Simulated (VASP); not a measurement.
# CaO in VASP: further runs

Aim: see how the results for CaO move with the level of theory and the settings. Levels: PBE, r2SCAN. Tasks: single point.

Everything below comes from runs of VASP 6.6.1. Logs are shortened: lines on timing, memory, paths and dates and some standing lists are left out, and cuts for length are marked.

## (1) The cell of the first run

It takes space group Pm-3m (No. 221, cubic). Conventional cell: a = 2.914 Å, b = 2.914 Å, c = 2.914 Å, α = 90.00°, β = 90.00°, γ = 90.00°. Ca (site symmetry m-3m) has 8 O at 2.52 Å and 6 Ca at 2.91 Å within 3.3 Å. O (site symmetry m-3m) has 8 Ca at 2.52 Å and 6 O at 2.91 Å within 3.3 Å.

## (2) Single point, PBE (strain +0.4%)

The input, INCAR:

```
ALGO = Normal ; EDIFF = 1E-6
ENCUT = 520 ; GGA = PE
ISIF = 2 ; ISMEAR = -1
LASPH = True ; LCHARG = False
LREAL = False ; LWAVE = False
NBANDS = 15 ; NELM = 60
PREC = Accurate ; SIGMA = 0.02
```

The input, KPOINTS:

```
k-points
0
Gamma
  8 8 8
```

The input, POSCAR:

```
CaO
1.0
    2.9136605206      0.0000000000      0.0000000000
    0.0000000000      2.9136605206      0.0000000000
    0.0000000000      0.0000000000      2.9136605206
Ca O
1 1
Direct
    0.0000000000      0.0000000000      0.0000000000
    0.5000000000      0.5000000000      0.5000000000
```

Potentials or basis: VASP PAW PBE potentials, release 64 (Ca_sv, O).

Run with:

```console
$ cat potpaw_PBE.64/Ca_sv/POTCAR potpaw_PBE.64/O/POTCAR > POTCAR
$ mpirun -np 1 vasp_std > vasp.out
```

OUTCAR:

```text
EDIFF = 1E-6
   ENCUT = 520
   GGA = PE
   ISIF = 2
   ISMEAR = -1
   LASPH = True
   LREAL = False
   NELM = 60
   PREC = Accurate

 ion  position               nearest neighbor table
   1  0.000  0.000  0.000-   2 2.52   2 2.52   2 2.52   2 2.52   2 2.52   2 2.52   2 2.52   2 2.52

   2  0.500  0.500  0.500-   1 2.52   1 2.52   1 2.52   1 2.52   1 2.52   1 2.52   1 2.52   1 2.52

  LATTYP: Found a simple cubic cell.
 ALAT       =     2.9136605206

  Lattice vectors:

 A1 = (   2.9136605206,   0.0000000000,   0.0000000000)
 A2 = (   0.0000000000,   2.9136605206,   0.0000000000)
 A3 = (   0.0000000000,   0.0000000000,   2.9136605206)

Analysis of symmetry for initial positions (statically):
=====================================================================
 Subroutine PRICEL returns:
 Original cell was already a primitive cell.

 Routine SETGRP: Setting up the symmetry group for a
 simple cubic supercell.

 Subroutine GETGRP returns: Found 48 space group operations
 (whereof 48 operations were pure point group operations)
 out of a pool of 48 trial point group operations.

The static configuration has the point symmetry O_h .

Analysis of symmetry for dynamics (positions and initial velocities):
=====================================================================
 Subroutine PRICEL returns:
 Original cell was already a primitive cell.

 Routine SETGRP: Setting up the symmetry group for a
 simple cubic supercell.

 Subroutine GETGRP returns: Found 48 space group operations
 (whereof 48 operations were pure point group operations)
 out of a pool of 48 trial point group operations.

The dynamic configuration has the point symmetry O_h .

 Subroutine INISYM returns: Found 48 space group operations
 (whereof 48 operations are pure point group operations),
 and found     1 'primitive' translations

----------------------------------------------------------------------------------------

                                     Primitive cell

  volume of cell :      24.7353

  direct lattice vectors                    reciprocal lattice vectors
     2.913660521  0.000000000  0.000000000     0.343210883  0.000000000  0.000000000
     0.000000000  2.913660521  0.000000000     0.000000000  0.343210883  0.000000000
     0.000000000  0.000000000  2.913660521     0.000000000  0.000000000  0.343210883

  length of vectors
     2.913660521  2.913660521  2.913660521     0.343210883  0.343210883  0.343210883
[... 90 lines left out ...]
   TEBEG  =    0.0;   TEEND  =   0.0 temperature during run
   PSTRESS=    0.0 pullay stress
   NELECT =      16.0000    total number of electrons
   NUPDOWN=      -1.0000    fix difference up-down
   EMIN   =  10.00;   EMAX   =-10.00  energy-range for DOS
   EFERMI =   0.00;   METHOD = LEGACY
   ISMEAR =    -1;   SIGMA  =   0.02  broadening in eV -4-tet -1-fermi 0-gaus
   EFERMI_NEDOS =   21; number of points for ismear=-14 and -15
   IALGO  =     38    algorithm
   IMIX   =      4    mixing-type and parameters
     AMIX     =   0.40;   BMIX     =  1.00
     AMIX_MAG =   1.60;   BMIX_MAG =  1.00
  volume/ion in A,a.u.               =      12.37        83.46
  Fermi-wavevector in a.u.,A,eV,Ry     =   1.415824  2.675519 27.273654  2.004557
  Thomas-Fermi vector in A             =   2.537222
   LORBIT       =      0    0 simple, 1 ext, 2 COOP (PROOUT), +10 PAW based schemes
   GGA     = PE    functional components
   LHFCALC =     F    Hartree Fock is set to
   AEXX    =    0.0000 exact exchange contribution
   IVDW    =     0    specifies the selected vdW correction
   LEPSILON=     F    determine dielectric tensor
   LRPA    =     F    only Hartree local field effects (RPA)
 non-spin polarized calculation
  energy-cutoff  :      520.00
  volume of cell :       24.74
 maximum number of plane-waves:       691
 NGX is ok and might be reduce to    24

 number of electron      15.9999995 magnetization

 Free energy of the ion-electron system (eV)
  ---------------------------------------------------
  ext. energy  EPLUGINS =         0.00000000
  ---------------------------------------------------
  free energy    TOTEN  =       -11.81969298 eV

  energy without entropy =      -11.81969298  energy(sigma->0) =      -11.81969298

 E-fermi :   4.5263     XC(G=0): -11.2067

 val. band max:        4.1105614104   @ k =   0.5000   0.5000   0.0000
 cond. band min:       6.8721229828   @ k =   0.0000   0.0000   0.0000
 fundamental gap:      2.7615615723
 Fermi energy:         4.5262819651

 k-point     1 :       0.0000    0.0000    0.0000
  band No.  band energies     occupation
      1     -35.2110      2.00000
      2     -15.6681      2.00000
      3     -15.6681      2.00000
      4     -15.6681      2.00000
      5     -12.3094      2.00000
      6       3.8044      2.00000
      7       3.8044      2.00000
      8       3.8044      2.00000
      9       6.8721      0.00000
     10       6.8721      0.00000
     11       9.2133      0.00000
     12      12.4868      0.00000
     13      12.4868      0.00000
     14      12.4868      0.00000
[... 401 lines left out ...]
      2     -16.6430      2.00000
      3     -16.4231      2.00000
      4     -15.6096      2.00000
      5     -11.4932      2.00000
      6       1.6198      2.00000
      7       1.9492      2.00000
      8       3.4170      2.00000
      9       8.7059      0.00000
     10       9.5778      0.00000
     11      10.9646      0.00000
     12      11.1238      0.00000
     13      13.0891      0.00000
     14      17.5600      0.00000
     15      17.7112      0.00000

 [... further k-points ...]

------------------------ aborting loop because EDIFF is reached ----------------------------------------

  FORCE on cell =-STRESS in cart. coord.  units (eV):
  Direction    XX          YY          ZZ          XY          YZ          ZX
  --------------------------------------------------------------------------------------
  -------------------------------------------------------------------------------------
  Total        0.4614456      0.4614456      0.4614456     -0.0000000      0.0000000      0.0000000
  in kB       29.8891953     29.8891953     29.8891953     -0.0000000      0.0000000      0.0000000
  external PRESSURE =      29.8891953 kB  Pullay stress =       0.0000000 kB

 VOLUME and BASIS-vectors are now :
 -----------------------------------------------------------------------------
  energy-cutoff  :      520.00
  volume of cell :       24.74
      direct lattice vectors                 reciprocal lattice vectors
     2.913660521  0.000000000  0.000000000     0.343210883  0.000000000  0.000000000
     0.000000000  2.913660521  0.000000000     0.000000000  0.343210883  0.000000000
     0.000000000  0.000000000  2.913660521     0.000000000  0.000000000  0.343210883

 POSITION                                       TOTAL-FORCE (eV/Angst)
 -----------------------------------------------------------------------------------
      0.00000      0.00000      0.00000         0.000000      0.000000      0.000000
      1.45683      1.45683      1.45683         0.000000      0.000000      0.000000
 -----------------------------------------------------------------------------------
    total drift:                                0.000000      0.000000     -0.000000

  FREE ENERGIE OF THE ION-ELECTRON SYSTEM (eV)
  ---------------------------------------------------
  free  energy   TOTEN  =       -11.8196929836 eV

  energy  without entropy=      -11.8196929836  energy(sigma->0) =      -11.81969298
```

stdout:

```text
POSCAR found type information on POSCAR CaO
 POSCAR found :  2 types and       2 ions
 scaLAPACK will be used
 LDA part: xc-table for (Slater+PW92), standard interpolation
 POSCAR, INCAR and KPOINTS ok, starting setup
 FFT: planning ... GRIDC
 FFT: planning ... GRID_SOFT
 FFT: planning ... GRID
 WAVECAR not read
 entering main loop
```

Wall time 6.5 s (1 thread of Intel Xeon Platinum 8488C (Sapphire Rapids), shared host); peak memory 0.14 GiB.

What came out:

* Free energy: -11.8197 eV
* Pressure: 3.0 GPa
* Band gap on the k mesh: 2.76 eV (least direct gap 3.07 eV)

Levels at points of the mesh, in eV from the valence-band top:
```tsv
k point	band 4	band 5	band 6	band 7	band 8	band 9	band 10	band 11	band 12	band 13
(0.00, 0.00, 0.00)	-19.78	-16.42	-0.31	-0.31	-0.31	2.76	2.76	5.10	8.38	8.38
(0.50, 0.00, 0.00)	-19.66	-15.25	-3.78	-0.79	-0.79	3.74	7.12	8.08	8.08	8.67
(0.50, 0.50, 0.00)	-19.56	-15.74	-2.11	-2.11	0.00	3.87	4.71	6.54	6.54	9.76
(0.50, 0.50, 0.50)	-20.50	-15.21	-3.39	-3.39	-3.39	7.88	7.88	7.88	9.89	9.89
```

Caveat: the cell differs from its parent crystal (strain +0.4%); the structure was generated, so it needn't be the stable form of CaO.

## (3) Single point, r2SCAN (strain +0.4%)

POSCAR is that of step 2.

The input, INCAR.step1:

```
SYSTEM = CaO
  PREC = Accurate
  ENCUT = 520
  ISMEAR = 0
  SIGMA = 0.01
  LREAL = .FALSE.
  LASPH = .TRUE.
  NELM = 60
  NBANDS = 15
  GGA = PE
  ALGO = Normal
  EDIFF = 1E-4
  LWAVE = .TRUE.
  LCHARG = .FALSE.
```

The input, INCAR.step2:

```
SYSTEM = CaO
  PREC = Accurate
  ENCUT = 520
  EDIFF = 1E-6
  ISMEAR = 0
  SIGMA = 0.01
  LREAL = .FALSE.
  LASPH = .TRUE.
  NELM = 60
  ALGO = Normal
  ISIF = 2
  LWAVE = .FALSE.
  LCHARG = .FALSE.
  METAGGA = R2SCAN
  LMIXTAU = .TRUE.
  NBANDS = 15
  ISTART = 1
```

The input, KPOINTS:

```
regular mesh
0
G
  8 8 8
  0 0 0
```

Potentials or basis: VASP PAW PBE potentials, release 64 (Ca_sv, O).

Run with:

```console
$ cat potpaw_PBE.64/Ca_sv/POTCAR potpaw_PBE.64/O/POTCAR > POTCAR
$ cp INCAR.step1 INCAR
$ mpirun -np 1 vasp_std > vasp.out
$ cp INCAR.step2 INCAR
$ mpirun -np 1 vasp_std > vasp.out
```

It took 22 s on 1 thread of Intel Xeon Platinum 8488C (Sapphire Rapids), shared host; peak memory 0.15 GiB.

The run converged. Its results:

```
Free energy            : -18.5070 eV
Pressure               : -0.2 GPa
Band gap on the k mesh : 3.28 eV (least direct gap 3.59 eV)
```

Levels at points of the mesh, in eV from the valence-band top:
| k point | band 6 | band 7 | band 8 | band 9 | band 10 | band 11 |
| --- | --- | --- | --- | --- | --- | --- |
| (0.00, 0.00, 0.00) | -0.31 | -0.31 | -0.31 | 3.28 | 3.28 | 5.98 |
| (0.50, 0.00, 0.00) | -3.76 | -0.79 | -0.79 | 4.27 | 7.75 | 8.73 |
| (0.50, 0.50, 0.00) | -2.14 | -2.14 | 0.00 | 4.46 | 5.31 | 7.15 |
| (0.50, 0.50, 0.50) | -3.41 | -3.41 | -3.41 | 8.54 | 8.54 | 8.54 |

Caveat: the cell differs from its parent crystal (strain +0.4%); the structure was generated, so it needn't be the stable form of CaO; the PAW data sets were made with another functional, which shifts forces and pressure a little. A k mesh can miss the band edges.

## (4) Single point, PBE (epitaxial xy strain -3.7%)

The input, INCAR:

```
SYSTEM = CaO
PREC     = Accurate       ! precision mode
ENCUT    = 520            ! plane-wave cutoff, eV
EDIFF    = 1E-7           ! SCF threshold, eV
ISMEAR   = -1             ! smearing method
SIGMA    = 0.02           ! smearing width, eV
LREAL    = .False.        ! projectors in reciprocal space
LASPH    = .True.         ! aspherical terms in the spheres
NELM     = 60             ! most SCF steps
ALGO     = Normal         ! electronic algorithm
ISIF     = 2              ! what is computed and relaxed
LWAVE    = .False.        ! write WAVECAR
LCHARG   = .True.         ! write CHGCAR
GGA      = PE             ! functional
LELF     = .True.         ! ELF
LVHAR    = .True.       
NBANDS   = 15             ! bands
```

The input, KPOINTS:

```
regular mesh
0
Gamma
  8 8 8
  0 0 0
```

The input, POSCAR:

```
CaO
1.0
    2.7954999156      0.0000000000      0.0000000000
    0.0000000000      2.7954999156      0.0000000000
    0.0000000000      0.0000000000      2.9012237600
Ca O
1 1
Direct
    0.0000000000      0.0000000000      0.0000000000
    0.5000000000      0.5000000000      0.5000000000
```

Run with:

```console
$ cat potpaw_PBE.64/Ca_sv/POTCAR potpaw_PBE.64/O/POTCAR > POTCAR
$ mpirun -np 1 vasp_std > vasp.out
```

Run time: 14 s. Hardware: 1 thread of Intel Xeon Platinum 8488C (Sapphire Rapids), shared host; peak memory 0.15 GiB.

The run converged. Its results:

```yaml
Free_energy: -11.6759 eV
Pressure: 15.6 GPa
Band_gap_on_the_k_mesh: 2.58 eV (least direct gap 2.86 eV)
```

Stress tensor (GPa, compression positive):
```
20.85  0.00  0.00
 0.00 20.85  0.00
 0.00  0.00  4.99
```

Levels at points of the mesh, in eV from the valence-band top:
```
           k point  band 6  band 7  band 8  band 9  band 10  band 11
(0.00, 0.00, 0.00)   -0.63   -0.28   -0.28    2.58     2.59     6.06
(0.50, 0.00, 0.00)   -4.14   -1.31   -0.81    3.76     7.71     8.38
(0.50, 0.50, 0.00)   -2.28   -2.28   -0.31    4.16     4.48     6.44
(0.00, 0.00, 0.50)   -4.16   -0.89   -0.89    3.51     7.21     8.73
(0.50, 0.00, 0.50)   -2.36   -2.24    0.00    3.84     5.08     6.70
(0.50, 0.50, 0.50)   -3.93   -3.88   -3.88    8.09     8.45     8.45
```

Caveat: the cell differs from its parent crystal (epitaxial xy strain -3.7%); the stress differs along the axes, from 5 to 21 GPa; the structure was generated, so it needn't be the stable form of CaO. A k mesh can miss the band edges.

## (5) Overview

```csv
level,cell,smearing,gap on the mesh (eV),pressure (GPa)
PBE,"a = 2.914 Å, 2 atoms",fermi-dirac 0.02 eV,2.76,3.0
r2SCAN,"a = 2.914 Å, 2 atoms",gaussian 0.01 eV,3.28,-0.2
PBE,"a = 2.795, b = 2.795, c = 2.901 Å, 2 atoms",fermi-dirac 0.02 eV,2.58,15.6
```

Alike in all rows: task single point; potentials or basis VASP PAW PBE potentials, release 64 (Ca_sv, O); no spin polarisation; k mesh 8 × 8 × 8; cutoff (eV) 520.

Caveats: the structure was generated, so it needn't be the stable form of CaO; the PAW data sets were made with another functional, which shifts forces and pressure a little (at least some runs); the stress differs along the axes, from 5 to 21 GPa (at least some runs).

Absolute energies hang on the potentials; compare differences alone.
